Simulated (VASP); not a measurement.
Here is a VASP 6.6.1 calculation.

INCAR

```
PREC = Accurate ; ENCUT = 450
EDIFF = 1E-7 ; ISMEAR = 0
SIGMA = 0.02 ; LREAL = False
LASPH = True ; NELM = 120
ALGO = Normal ; ISIF = 2
LWAVE = False ; LCHARG = False
GGA = CA ; IBRION = 2
NSW = 60 ; EDIFFG = -0.002
GGA_COMPAT = False ; NELMIN = 4
```

File KPOINTS:

```
regular mesh
0
Gamma
  8 8 8
```

The input POSCAR:

```
ZnS
1.0
    0.0000000000      2.6218354211      2.6218354211
    2.6218354211      0.0000000000      2.6218354211
    2.6218354211      2.6218354211      0.0000000000
Zn S
1 1
Direct
    0.0000000000      0.0000000000      0.0000000000
    0.2500000000      0.2500000000      0.2500000000
```

Potentials or basis: VASP PAW LDA potentials, release 64 (Zn, S).

The run is started by

```bash
$ cat potpaw_LDA.64/Zn/POTCAR potpaw_LDA.64/S/POTCAR > POTCAR
$ mpirun -np 1 vasp_std > vasp.out
```

Question: Estimate the band gap on the k mesh.

Answer: 2.30 eV.

Final structure:
```
Zn S
1.0
     0.00000    2.62184    2.62184
     2.62184    0.00000    2.62184
     2.62184    2.62184    0.00000
Zn S
1 1
Direct
  0.00000 0.00000 0.00000
  0.25000 0.25000 0.25000
```

Caveat: the cell differs from its parent crystal (strained cell); the relaxation stopped at its first step, so nothing moved.

Time and hardware: the LDA relaxation behind this (2 atoms in its input) took 16 s on one MPI rank of Intel Xeon (Emerald Rapids). The host was shared, so the time is rough.
